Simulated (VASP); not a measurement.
Crystal: CuO2.

```
Cu O
1.0
     0.00000    2.46182    2.46182
     2.46182    0.00000    2.46182
     2.46182    2.46182    0.00000
Cu O
1 2
Direct
  0.00000 0.00000 0.00000
  0.25000 0.25000 0.25000
  0.75000 0.75000 0.75000
```

```yaml
Program: VASP 6.6.1
Task: relaxation of cell and atoms
Functional: PBEsol
Potentials_or_basis: VASP PAW PBE potentials, release 64 (Cu, O)
Cutoff: 600 eV
k_mesh: 8 × 8 × 8
Occupations: gaussian, width 0.1 eV
Spin: collinear spin, ferromagnetic start
Starting_moments: "[0.72, 0.8, 0.8] μB"
```

At the start: pressure -13.7 GPa; volume 9.95 Å³/atom.

Task: How do energy, volume and symmetry change on relaxing?

Result: Over 3 steps the energy falls by 43.7 meV/atom and the volume is 9.04 Å³/atom (-9.1 %); space group Fm-3m (No. 225, to 0.1 Å) before and after; moment 1.77 μB per cell.

Step by step:
| step | energy change (eV) | largest force (eV/Å) | pressure (GPa) | volume (Å³) |
| --- | --- | --- | --- | --- |
| 1 | 0.0000 | 0.0000 | -13.67 | 29.84 |
| 2 | -0.1159 | 0.0000 | 6.23 | 26.32 |
| 3 | -0.1312 | 0.0000 | 0.09 | 27.11 |

Final structure:
```yaml
crystal:
  lattice:
    - [0.00000, 2.38441, 2.38441]
    - [2.38441, 0.00000, 2.38441]
    - [2.38441, 2.38441, 0.00000]
  atoms:
    - { symbol: Cu, position: [0.00000, 0.00000, 0.00000] }
    - { symbol: O, position: [0.25000, 0.25000, 0.25000] }
    - { symbol: O, position: [0.75000, 0.75000, 0.75000] }
```

Caveat: the PAW data sets were made with another functional, which shifts forces and pressure a little; a cell with one magnetic atom can't hold antiferromagnetic order, which such compounds often take.

Time and hardware: the PBEsol cell relaxation behind this (3 atoms in its input) took 2.5 min (wall time) on one MPI rank of Intel Xeon 8259CL. Launch command: `mpirun -np 1 vasp_std > vasp.out`. The host was shared with other jobs.
